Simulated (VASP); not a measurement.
A run of VASP 6.6.1 is set up as follows.

The input INCAR:

```
PREC = Accurate
ENCUT = 500
EDIFF = 1E-6
ISMEAR = 0
SIGMA = 0.1
LREAL = False
LASPH = True
NELM = 200
ALGO = Normal
ISIF = 2
LWAVE = False
LCHARG = False
GGA = PE
NBANDS = 35
GGA_COMPAT = False
LMAXMIX = 6
```

KPOINTS

```
Automatic mesh
0
Gamma
  4 4 2
```

The input POSCAR:

```
PrGa2Sb3
1.0
    4.1261000300      0.0000000000      0.0000000000
    0.0000000000      4.1261000300      0.0000000000
    0.0000000000      0.0000000000      9.1069699300
Pr Ga Sb
1 2 3
Direct
    0.0000000000      0.0000000000      0.0000000000
    0.0000000000      0.5000000000      0.7365000200
    0.5000000000      0.0000000000      0.2634999800
    0.5000000000      0.5000000000      0.0000000000
    0.0000000000      0.5000000000      0.3835000100
    0.5000000000      0.0000000000      0.6164999900
```

Potentials or basis: VASP PAW PBE potentials, release 64 (Pr_3, Ga_d, Sb), 4f in core.

Command:

```bash
$ cat potpaw_PBE.64/Pr_3/POTCAR potpaw_PBE.64/Ga_d/POTCAR potpaw_PBE.64/Sb/POTCAR > POTCAR
$ mpirun -np 1 vasp_std > vasp.out
```

(1) Estimate the pressure.

(2) What does it give for the largest force?

(3) What does it give for the band gap on the k mesh?

Results:

(1) 3.6 GPa.

(2) 0.936 eV/Å.

(3) zero (bands 26 and 27 overlap by 1.67 eV).

Caveat: the k points lie up to 0.38 Å⁻¹ apart, too coarse for converged energies and pressures of a metal; spin-orbit coupling is left out, which moves the levels of the heavy elements; the 4f electrons are frozen in the core, so they carry no moment and show no levels.

Run time: the PBE single point behind this (6 atoms in its input) took 73 s of wall time on one MPI rank of Intel Xeon Platinum 8259CL (Skylake/Cascade Lake). The host was shared with other jobs.
